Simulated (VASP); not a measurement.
Set up this calculation in VASP 6.6.1, as the native input.

```yaml
Task: single point
Functional: PBEsol
Potentials_or_basis: VASP PAW PBE potentials, release 64 (Cr_pv)
Cutoff: 520 eV
k_mesh: 38 × 38 × 38
Occupations: gaussian, width 0.1 eV
Spin: no spin polarisation
Dipole_correction: no
Further_INCAR_settings: ALGO = Fast; EDIFF = 1e-07; NBANDS = 19
```

The structure of Cr lies in POSCAR:

```
Cr
1.0
    2.8144563453      0.0000000000      0.0000000000
    0.0000000000      2.8144563453      0.0000000000
    0.0000000000      0.0000000000      2.8144563453
Cr
2
Direct
    0.0000000000      0.0000000000      0.0000000000
    0.5000000000      0.5000000000      0.5000000000
```

These files were run (other wordings do the same):

INCAR

```
  PREC = Accurate
  ENCUT = 520
  EDIFF = 1E-7
  ISMEAR = 0
  SIGMA = 0.1
  LREAL = False
  LASPH = True
  NELM = 60
  ALGO = Fast
  ISIF = 2
  LWAVE = False
  LCHARG = False
  GGA = PS
  NBANDS = 19
```

KPOINTS

```
Automatic mesh
0
Gamma
  38 38 38
```

Potentials or basis: VASP PAW PBE potentials, release 64 (Cr_pv).

Command:

```sh
$ cat potpaw_PBE.64/Cr_pv/POTCAR > POTCAR
$ mpirun -np 1 vasp_std > vasp.out
```

Results of the run:

- Pressure: -0.6 GPa
- Band gap on the k mesh: zero (bands 12 and 13 overlap by 1.61 eV)

Caveat: the PAW data sets were made with another functional, which shifts forces and pressure a little; the run has no spin polarisation.

Run time: 14 min on 1 thread of Intel(R) Xeon(R) Platinum 8259CL CPU @ 2.50GHz (Skylake/Cascade Lake), with other jobs on the host, peak memory 0.59 GiB.
